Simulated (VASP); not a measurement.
# MgS (Fm-3m) in VASP: G0W0 quasiparticle levels with LDA

Aim: the G0W0 quasiparticle levels of MgS with LDA.

Program: VASP 6.6.1. These are calculated values, not measurements. Logs are shortened: lines on timing, memory, paths and dates and some standing lists are left out, and cuts for length are marked.

### 1 The cell of the first run

The structure is cubic, space group Fm-3m (No. 225). The conventional cell has a = 5.203 Å, b = 5.203 Å, c = 5.203 Å, α = 90.00°, β = 90.00°, γ = 90.00°. Within 3.4 Å of Mg (site symmetry m-3m) lie 6 S at 2.60 Å. S (site symmetry m-3m) has 6 Mg at 2.60 Å within 3.4 Å.

### 2 G0W0 quasiparticle levels, LDA

POSCAR reads:

```
MgS
1.0
    0.0000000000      2.6015177400      2.6015177400
    2.6015177400      0.0000000000      2.6015177400
    2.6015177400      2.6015177400      0.0000000000
Mg S
1 1
Direct
    0.0000000000      0.0000000000      0.0000000000
    0.5000000000      0.5000000000      0.5000000000
```

INCAR.step1 reads:

```
PREC = Accurate
ENCUT = 500
EDIFF = 1E-8
ISMEAR = 0
SIGMA = 0.01
LREAL = F
LASPH = T
NELM = 80
ALGO = Normal
LWAVE = T
LCHARG = F
GGA = CA
```

INCAR.step2 reads:

```
PREC = Accurate
ENCUT = 500
EDIFF = 1E-8
ISMEAR = 0
SIGMA = 0.01
LREAL = F
LASPH = T
NELM = 1
ALGO = Exact
LWAVE = T
LCHARG = F
GGA = CA
NBANDS = 50
LOPTICS = T
ISTART = 1
```

INCAR.step3 reads:

```
PREC = Accurate
ENCUT = 500
EDIFF = 1E-8
ISMEAR = 0
SIGMA = 0.01
LREAL = F
LASPH = T
ALGO = EVGW0
LWAVE = F
LCHARG = F
GGA = CA
NELMGW = 1
NBANDS = 50
ENCUTGW = 60.0
NOMEGA = 48
PRECFOCK = Fast
ISTART = 1
NBANDSGW = 12
```

KPOINTS reads:

```
regular mesh
0
Gamma
  4 4 4
```

Potentials or basis: VASP PAW LDA potentials, release 64 (Mg_GW, S_GW).

The run is started by

```sh
> cat potpaw_LDA.64/Mg_GW/POTCAR potpaw_LDA.64/S_GW/POTCAR > POTCAR
> cp INCAR.step1 INCAR
> mpirun -np 1 vasp_std > vasp.out
> cp INCAR.step2 INCAR
> mpirun -np 1 vasp_std > vasp.out
> cp INCAR.step3 INCAR
> mpirun -np 1 vasp_std > vasp.out
```

OUTCAR:

```text
PREC = Accurate
   ENCUT = 500
   EDIFF = 1E-8
   ISMEAR = 0
   LREAL = F
   LASPH = T
   GGA = CA
   NELMGW = 1
   ENCUTGW = 60.0
   PRECFOCK = Fast
   ISTART = 1

 ion  position               nearest neighbor table
   1  0.000  0.000  0.000-
   2  0.500  0.500  0.500-

  LATTYP: Found a face centered cubic cell.
 ALAT       =     5.2030354800

  Lattice vectors:

 A1 = (   0.0000000000,   2.6015177400,   2.6015177400)
 A2 = (   2.6015177400,   0.0000000000,   2.6015177400)
 A3 = (   2.6015177400,   2.6015177400,   0.0000000000)

Analysis of symmetry for initial positions (statically):
=====================================================================
 Subroutine PRICEL returns:
 Original cell was already a primitive cell.

 Routine SETGRP: Setting up the symmetry group for a
 face centered cubic supercell.

 Subroutine GETGRP returns: Found 48 space group operations
 (whereof 48 operations were pure point group operations)
 out of a pool of 48 trial point group operations.

The static configuration has the point symmetry O_h .

Analysis of symmetry for dynamics (positions and initial velocities):
=====================================================================
 Subroutine PRICEL returns:
 Original cell was already a primitive cell.

 Routine SETGRP: Setting up the symmetry group for a
 face centered cubic supercell.

 Subroutine GETGRP returns: Found 48 space group operations
 (whereof 48 operations were pure point group operations)
 out of a pool of 48 trial point group operations.

The dynamic configuration has the point symmetry O_h .

 Subroutine INISYM returns: Found 48 space group operations
 (whereof 48 operations are pure point group operations),
 and found     1 'primitive' translations

----------------------------------------------------------------------------------------

                                     Primitive cell

  volume of cell :      35.2136

  direct lattice vectors                    reciprocal lattice vectors
     0.000000000  2.601517740  2.601517740    -0.192195499  0.192195499  0.192195499
     2.601517740  0.000000000  2.601517740     0.192195499 -0.192195499  0.192195499
     2.601517740  2.601517740  0.000000000     0.192195499  0.192195499 -0.192195499

  length of vectors
     3.679101671  3.679101671  3.679101671     0.332892369  0.332892369  0.332892369

  position of ions in fractional coordinates (direct lattice)
     0.000000000  0.000000000  0.000000000
     0.500000000  0.500000000  0.500000000

  ion indices of the primitive-cell ions
   primitive index   ion index
                 1           1
                 2           2

----------------------------------------------------------------------------------------

 KPOINTS: regular mesh

Automatic generation of k-mesh.
 Grid dimensions read from file:
 generate k-points for:    4    4    4

 Generating k-lattice:

  Cartesian coordinates                     Fractional coordinates (reciprocal lattice)
    -0.048048875  0.048048875  0.048048875     0.250000000  0.000000000  0.000000000
     0.048048875 -0.048048875  0.048048875     0.000000000  0.250000000  0.000000000
     0.048048875  0.048048875 -0.048048875     0.000000000  0.000000000  0.250000000

  Length of vectors
     0.083223092  0.083223092  0.083223092

  Shift w.r.t. Gamma in fractional coordinates (k-lattice)
     0.000000000  0.000000000  0.000000000

 Subroutine IBZKPT returns following result:
 ===========================================

 Found      8 irreducible k-points:

 Following reciprocal coordinates:
            Coordinates               Weight
  0.000000  0.000000  0.000000      1.000000
  0.250000  0.000000  0.000000      8.000000
  0.500000  0.000000  0.000000      4.000000
  0.250000  0.250000  0.000000      6.000000
  0.500000  0.250000  0.000000     24.000000
 -0.250000  0.250000  0.000000     12.000000
  0.500000  0.500000  0.000000      3.000000
 -0.250000  0.500000  0.250000      6.000000
   k-points           NKPTS =      8   k-points in BZ     NKDIM =     64   number of bands    NBANDS=     50
   number of dos      NEDOS =    301   number of ions     NIONS =      2
   total plane-waves  NPLWV =  21952
   dimension x,y,z NGX =    28 NGY =   28 NGZ =   28
   dimension x,y,z NGXF=    56 NGYF=   56 NGZF=   56
   ions per type =               1   1
   NGX,Y,Z   is equivalent  to a cutoff of  12.65, 12.65, 12.65 a.u.
   NGXF,Y,Z  is equivalent  to a cutoff of  25.30, 25.30, 25.30 a.u.
 SYSTEM =  unknown system
   PREC   = accura    normal or accurate (medium, high low for compatibility)
   ISTART =      1    job   : 0-new  1-cont  2-samecut
   ICHARG =      0    charge: 1-file 2-atom 10-const
   ISPIN  =      1    spin polarized calculation?
   LNONCOLLINEAR =      F non collinear calculations
   LSORBIT =      F    spin-orbit coupling
   LASPH  =      T    aspherical Exc in radial PAW
   ENCUT  =  500.0 eV  36.75 Ry    6.06 a.u.   6.71  6.71  6.71*2*pi/ulx,y,z
   NELM   =     60;   NELMIN=  2; NELMDL=  0     # of ELM steps
   EDIFF  = 0.1E-07   stopping-criterion for ELM
   LREAL  =      F    real-space projection
   EDIFFG = 0.1E-06   stopping-criterion for IOM
   NSW    =      0    number of steps for IOM
   IBRION =     -1    ionic relax: 0-MD 1-quasi-New 2-CG
   NFREE  =      0    steps in history (QN), initial steepest desc. (CG)
   ISIF   =      0    stress and relaxation
   ISYM   =      3    0-nonsym 1-usesym 2-fastsym
   POTIM  = 0.5000    time-step for ionic-motion
   TEBEG  =    0.0;   TEEND  =   0.0 temperature during run
   PSTRESS=    0.0 pullay stress
   NELECT =       8.0000    total number of electrons
   NUPDOWN=      -1.0000    fix difference up-down
   EMIN   =  10.00;   EMAX   =-10.00  energy-range for DOS
   EFERMI =   0.00;   METHOD = LEGACY
   ISMEAR =     0;   SIGMA  =   0.01  broadening in eV -4-tet -1-fermi 0-gaus
   EFERMI_NEDOS =   21; number of points for ismear=-14 and -15
   IALGO  =     38    algorithm
   IMIX   =      4    mixing-type and parameters
     AMIX     =   0.40;   BMIX     =  1.00
     AMIX_MAG =   1.60;   BMIX_MAG =  1.00
  volume/ion in A,a.u.               =      17.61       118.82
  Fermi-wavevector in a.u.,A,eV,Ry     =   0.998929  1.887702 13.576703  0.997860
  Thomas-Fermi vector in A             =   2.131185
   LORBIT       =      0    0 simple, 1 ext, 2 COOP (PROOUT), +10 PAW based schemes
   GGA     = CA    functional components
   LHFCALC =     T    Hartree Fock is set to
   PRECFOCK=fast      Normal, Fast or Accurate (Low or Medium for compatibility)
   ENCUT4O =  -1.0   cutoff for four orbital integrals eV
   NKREDX  =     1    reduce k-point grid by
   NKREDY  =     1    reduce k-point grid by
   NKREDZ  =     1    reduce k-point grid by
   AEXX    =    1.0000 exact exchange contribution
   HFSCREEN=    0.0000 screening length (either q_TF or 0.3 A-1)
   HFSCREENC=   0.0000 screening length for correlation (either q_TF or 0.3 A-1)
   ENCUTFOCK=  -1.0 apply spherical cutoff to Coloumb kernel
   IVDW    =     0    specifies the selected vdW correction
   LEPSILON=     F    determine dielectric tensor
   LRPA    =     F    only Hartree local field effects (RPA)
   LRPAFORCE           =     F    calculate RPA forces
   ENCUTGW             =  60.0    cutoff for response function in eV
   ENCUTGWSOFT         =  48.0    soft cutoff for Coulomb kernel in GW response function in eV
   ENCUTLF             =  -1.0    cutoff for local field effects
   NELMGW              =     1    number of iterations in solving QP/BSE equation
   NELMHF              =     1    number of iterations in the inner HF iteration
   NKREDLFX            =     1    NKREDLFY  =   1   NKREDLFZ  =   1
 non-spin polarized calculation
 Gauss-broadening in eV      SIGMA  =   0.01
  energy-cutoff  :      500.00
  volume of cell :       35.21
 maximum number of plane-waves:       896
 NGX is ok and might be reduce to    28
  NGX = 16; NGY = 16; NGZ = 16
   NGX = 13   NGY = 13   NGZ = 13
 maximum number of plane-waves:        43
 NGX is ok and might be reduce to    10

 QP shifts <psi_nk| G(iteration)W_0 |psi_nk>: iteration 1
 for sc-GW calculations column KS-energies equals QP-energies in previous step
 and V_xc(KS)=  KS-energies - (<T + V_ion + V_H > + <T+V_H+V_ion>^1  + <V_x>^1)

 k-point   1 :       0.0000    0.0000    0.0000
  band No.  KS-energies  QP-energies   sigma(KS)   V_xc(KS)     V^pw_x(r,r')   Z            occupation Imag(sigma)

      1      -9.0386      -9.4668     -13.2316     -12.6257     -20.7720       0.7065       2.0000       1.5225
      2       3.6077       3.2324     -13.8746     -13.3884     -16.2149       0.7720       2.0000       0.0825
      3       3.6077       3.2324     -13.8746     -13.3884     -16.2149       0.7720       2.0000       0.0825
      4       3.6077       3.2324     -13.8746     -13.3884     -16.2149       0.7720       2.0000       0.0825
      5       7.0839       8.0710      -9.1877     -10.4347      -5.4470       0.7916       0.0000      -0.0847
      6      11.3796      12.3442      -8.4061      -9.6346      -4.2070       0.7852       0.0000      -0.1115
      7      11.3796      12.3442      -8.4061      -9.6346      -4.2070       0.7852       0.0000      -0.1115
      8      11.3796      12.3442      -8.4061      -9.6346      -4.2070       0.7852       0.0000      -0.1115
      9      13.7551      14.9767      -9.1164     -10.7115      -4.5503       0.7659       0.0000      -0.1766
     10      13.7551      14.9767      -9.1164     -10.7115      -4.5503       0.7659       0.0000      -0.1766
     11      15.9470      16.2684      -7.2384      -7.6635      -1.8286       0.7561       0.0000      -0.3609
     12      16.4427      17.3995      -7.7109      -8.9935      -2.0810       0.7460       0.0000      -0.4790

 k-point   2 :       0.2500    0.0000    0.0000
  band No.  KS-energies  QP-energies   sigma(KS)   V_xc(KS)     V^pw_x(r,r')   Z            occupation Imag(sigma)

      1      -8.4673      -8.8144     -13.4049     -12.9157     -20.8754       0.7094       2.0000       1.4068
      2       0.7370       0.1759     -12.5051     -11.7567     -15.3327       0.7497       2.0000       0.1224
      3       3.2821       2.8724     -13.7189     -13.1861     -16.1039       0.7690       2.0000       0.0847
      4       3.2821       2.8724     -13.7189     -13.1861     -16.1039       0.7690       2.0000       0.0847
      5       8.3586       9.2641      -8.7964      -9.9405      -4.9225       0.7914       0.0000      -0.0915
      6      11.2122      12.2674      -8.4466      -9.8010      -4.1978       0.7791       0.0000      -0.1223
      7      11.2122      12.2674      -8.4466      -9.8010      -4.1978       0.7791       0.0000      -0.1223
      8      11.7204      12.8039      -9.6124     -11.0310      -5.2241       0.7638       0.0000      -0.1418
      9      13.6836      14.7373      -8.7043     -10.0800      -4.0080       0.7659       0.0000      -0.1938
     10      13.6836      14.7373      -8.7043     -10.0800      -4.0080       0.7659       0.0000      -0.1938
     11      15.1782      15.9485      -7.4602      -8.4922      -2.0031       0.7464       0.0000      -0.3749
     12      20.3801      21.5180      -8.4445      -9.9198      -2.5019       0.7713       0.0000      -0.8680
[... 68 lines left out ...]
      1      -7.3169      -7.5263     -14.0452     -13.7459     -21.3304       0.6996       2.0000       1.1222
      2      -0.6610      -1.3887     -12.0720     -11.0743     -15.3817       0.7294       2.0000       0.1711
      3       1.8926       1.3321     -13.0776     -12.3392     -15.7441       0.7591       2.0000       0.1010
      4       1.8926       1.3321     -13.0776     -12.3392     -15.7441       0.7591       2.0000       0.1010
      5       6.1316       7.1173      -8.0656      -9.3009      -4.6318       0.7980       0.0000      -0.0770
      6       7.8224       8.5481      -7.9701      -8.8768      -4.2579       0.8004       0.0000      -0.0840
      7      15.3799      16.4687     -10.1775     -11.6779      -4.7586       0.7256       0.0000      -0.3232
      8      16.1677      17.5068      -9.6391     -11.4310      -4.5478       0.7473       0.0000      -0.3130
      9      16.6518      17.7146      -9.0272     -10.4588      -3.3164       0.7423       0.0000      -0.4944
     10      16.6518      17.7146      -9.0272     -10.4588      -3.3164       0.7423       0.0000      -0.4944
     11      19.1154      20.4622     -10.1663     -11.9500      -4.5445       0.7550       0.0000      -0.5204
     12      19.1154      20.4622     -10.1663     -11.9500      -4.5445       0.7550       0.0000      -0.5204

 k-point   8 :      -0.2500    0.5000    0.2500
  band No.  KS-energies  QP-energies   sigma(KS)   V_xc(KS)     V^pw_x(r,r')   Z            occupation Imag(sigma)

      1      -7.2697      -7.4700     -14.0828     -13.7957     -21.3763       0.6977       2.0000       1.1127
      2       0.3153      -0.3565     -12.2919     -11.3903     -15.2560       0.7451       2.0000       0.1347
      3       0.3153      -0.3565     -12.2919     -11.3903     -15.2560       0.7451       2.0000       0.1347
      4       1.1783       0.6606     -12.2814     -11.5985     -14.8684       0.7580       2.0000       0.1094
      5       8.6537       9.7697      -9.3327     -10.7586      -5.6888       0.7826       0.0000      -0.0937
      6      11.4014      12.3515      -9.1272     -10.3558      -4.8680       0.7733       0.0000      -0.1266
      7      11.4014      12.3515      -9.1272     -10.3558      -4.8680       0.7733       0.0000      -0.1266
      8      11.4193      12.4728      -8.3689      -9.7408      -3.8684       0.7679       0.0000      -0.1451
      9      17.6214      18.6601      -8.9018     -10.2931      -3.1128       0.7466       0.0000      -0.5641
     10      17.6214      18.6601      -8.9018     -10.2931      -3.1128       0.7466       0.0000      -0.5641
     11      19.0129      20.2078      -9.3851     -10.9580      -3.7065       0.7597       0.0000      -0.6095
     12      19.2635      20.6467     -10.3738     -12.2147      -4.7238       0.7514       0.0000      -0.5329
```

Wall time 38 s (1 thread of AMD EPYC 9R45 (Zen 5), shared host); peak memory 0.27 GiB.

Results:

```yaml
Quasiparticle_gap: 3.88 eV
Least_direct_quasiparticle_gap: 4.84 eV
Band_gap_of_the_starting_levels_on_the_mesh: 2.52 eV
Least_direct_gap_of_the_starting_levels_on_the_mesh: 3.48 eV
```

Caveat: the k points lie up to 0.52 Å⁻¹ apart; bands, screening cutoff and mesh are small and nothing is extrapolated, so the quasiparticle values aren't converged.
